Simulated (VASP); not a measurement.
Input of a VASP 6.6.1 run:

INCAR

```
SYSTEM = LiSb3
PREC = Accurate
ENCUT = 750
EDIFF = 1E-6
ISMEAR = -1
SIGMA = 0.01
LREAL = .FALSE.
LASPH = .TRUE.
NELM = 120
ALGO = Normal
ISIF = 2
LWAVE = .FALSE.
LCHARG = .TRUE.
GGA = PE
LELF = .TRUE.
LVHAR = .TRUE.
NBANDS = 17
GGA_COMPAT = .FALSE.
```

The input KPOINTS:

```
Automatic mesh
0
G
  3 3 3
  0 0 0
```

POSCAR

```
LiSb3
1.0
    5.0327340529      0.0000000000      0.0000000000
    0.0000000000      5.0327340529      0.0000000000
    0.0000000000      0.0000000000      5.0327340529
Li Sb
1 3
Direct
    0.0000000000      0.0000000000      0.0000000000
    0.5000000000      0.0000000000      0.0000000000
    0.0000000000      0.0000000000      0.5000000000
    0.0000000000      0.5000000000      0.0000000000
```

Potentials or basis: VASP PAW PBE potentials, release 64 (Li_sv, Sb).

Run with:

```bash
$ cat potpaw_PBE.64/Li_sv/POTCAR potpaw_PBE.64/Sb/POTCAR > POTCAR
$ mpirun -np 1 vasp_std > vasp.out
```

Q: Estimate the pressure.

A: -0.1 GPa.

Q: What does it give for the band gap on the k mesh?

A: Zero (bands 9 and 10 overlap by 0.83 eV).

Caveat: the k points lie up to 0.42 Å⁻¹ apart, too coarse for converged energies and pressures of a metal; spin-orbit coupling is left out, which moves the levels of the heavy elements.

Cost: the PBE single point behind this (4 atoms in its input) took 61 s (wall time) on one MPI rank of Intel Xeon 8481C. The host was shared, so the time is rough.
